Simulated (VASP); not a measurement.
Runs of VASP 6.6.1 on P. The structure is that of space group Pm-3m (No. 221), or close to it. The cells are those of the table. This isn't the form of P at room conditions, which is orthorhombic.

| task | cell | gap on the mesh (eV) | pressure (GPa) |
| --- | --- | --- | --- |
| relaxation of cell and atoms | relaxed to 1e-06 GPa from a = 2.393 Å, 1 atom | none | 0.0 |
| single point | a = 2.322 Å, 1 atom | none | 18.5 |
| relaxation of cell and atoms | relaxed to 25 GPa from a = 2.322 Å, 1 atom | none | 25.0 |
| single point | a = 2.300 Å, 1 atom | none | 24.7 |
| relaxation of cell and atoms | relaxed to 12.5 GPa from a = 2.349 Å, 1 atom | none | 12.5 |
| relaxation of cell and atoms | relaxed to 18.75 GPa from a = 2.347 Å, 1 atom | none | 18.7 |
| single point | a = 2.347 Å, 1 atom | none | (a) |

Alike in all rows: level LDA; potentials or basis VASP PAW LDA potentials, release 64 (P); no spin polarisation; k mesh 18 × 18 × 18; cutoff (eV) 500; smearing gaussian 0.1 eV.

Q: Estimate the missing entries.

A: (a) 12.3.

Caveats: an odd number of electrons without spin polarisation forces a metal; a magnetic or distorted state may lie lower; the cell is relaxed towards a set pressure, so the run minimises the enthalpy, not the energy (at least some runs); the cell stands under pressure (at least some runs).

A gap of «none» marks levels without a gap at the run's occupations.

Wall times: LDA single point (3 runs), 8.6 to 16 s each; LDA cell relaxation (4 runs), 20 to 34 s each. They ran on one MPI rank of Intel Xeon (Emerald Rapids) or Intel Xeon 8481C. Launch command: `mpirun -np 1 vasp_std > vasp.out`. Each time covers all that its run computed. The hosts were shared with other jobs.
